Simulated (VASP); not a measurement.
A run of VASP 6.6.1 is set up as follows.

The input INCAR:

```
SYSTEM = Au
PREC     = Accurate       ! precision mode
ENCUT    = 520            ! plane-wave cutoff, eV
EDIFF    = 1E-6           ! SCF threshold, eV
ISMEAR   = -1             ! smearing method
SIGMA    = 0.05           ! smearing width, eV
LREAL    = .False.        ! projectors in reciprocal space
LASPH    = .True.         ! aspherical terms in the spheres
NELM     = 150            ! most SCF steps
ALGO     = Normal         ! electronic algorithm
ISIF     = 2              ! what is computed and relaxed
LWAVE    = .False.        ! write WAVECAR
LCHARG   = .True.         ! write CHGCAR
LNONCOLLINEAR= .True.         ! non-collinear magnetism
MAGMOM   = 0 0 0 0 0 0 0 0 0 ! initial moments
LORBIT   = 11             ! projections on sites
LSORBIT  = .True.         ! spin-orbit coupling
GGA_COMPAT= .False.      
LORBMOM  = .True.       
LMAXMIX  = 4              ! l up to which the mixer works
LDIPOL   = .True.       
IDIPOL   = 3            
DIPOL    = 0.5 0.5 0.500
GGA      = PE             ! functional
LVHAR    = .True.       
LVACPOTAV= .True.       
NBANDS   = 46             ! bands
```

KPOINTS

```
Automatic mesh
0
Gamma
  13 13 1
  0 0 0
```

File POSCAR:

```
Au
1.0
    2.9400990585      0.0000000000      0.0000000000
   -1.4700495293      2.5462004743      0.0000000000
    0.0000000000      0.0000000000     20.8012000000
Au
3
Direct
    0.1666666667      0.3333333333      0.3839520320
    0.5000000000      1.0000000000      0.4999999220
    0.8333333333      0.6666666667      0.6160480458
```

Potentials or basis: VASP PAW PBE potentials, release 64 (Au).

Run with:

```sh
$ cat potpaw_PBE.64/Au/POTCAR > POTCAR
$ mpirun -np 1 vasp_ncl > vasp.out
```

Question: What does it give for the largest force?

Answer: 0.063 eV/Å.

Question: Predict the net moment.

Answer: 0.00 μB per cell.

Forces on the atoms (eV/Å):
```
Au   0.000  0.000  0.063
Au   0.000  0.000  0.000
Au   0.000  0.000 -0.063
```

The PBE single point with spin-orbit coupling behind this (3 atoms in its input) took 8.2 min of wall time on one MPI rank of Intel Xeon 8481C. The host was shared with other jobs.
